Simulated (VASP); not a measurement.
A run of VASP 6.6.1 is set up as follows.

Contents of INCAR:

```
PREC = Accurate
ENCUT = 520
EDIFF = 1E-6
ISMEAR = 0
SIGMA = 0.15
LREAL = F
LASPH = T
NELM = 100
ALGO = Normal
ISIF = 2
LWAVE = F
LCHARG = F
GGA = PS
NBANDS = 15
```

KPOINTS

```
Automatic mesh
0
Gamma
  20 20 20
```

Contents of POSCAR:

```
TaN
1.0
    0.0000000000      2.1478073915      2.1478073915
    2.1478073915      0.0000000000      2.1478073915
    2.1478073915      2.1478073915      0.0000000000
Ta N
1 1
Direct
    0.5000000000      0.5000000000      0.5000000000
    0.0000000000      0.0000000000      0.0000000000
```

Potentials or basis: VASP PAW PBE potentials, release 64 (Ta_pv, N).

Run with:

```bash
$ cat potpaw_PBE.64/Ta_pv/POTCAR potpaw_PBE.64/N/POTCAR > POTCAR
$ mpirun -np 1 vasp_std > vasp.out
```

(1) Estimate the band gap on the k mesh.

(2) Predict the pressure.

## Answers

(1) zero (bands 8 and 9 overlap by 4.47 eV).

(2) 23.6 GPa.

Caveat: the cell stands under pressure; the PAW data sets were made with another functional, which shifts forces and pressure a little; spin-orbit coupling is left out, which moves the levels of the heavy elements.

Timing: the PBEsol single point behind this (2 atoms in its input) took 25 s of wall time on one MPI rank of Intel Xeon 6975P-C (Granite Rapids). The host was shared, so the time is rough.
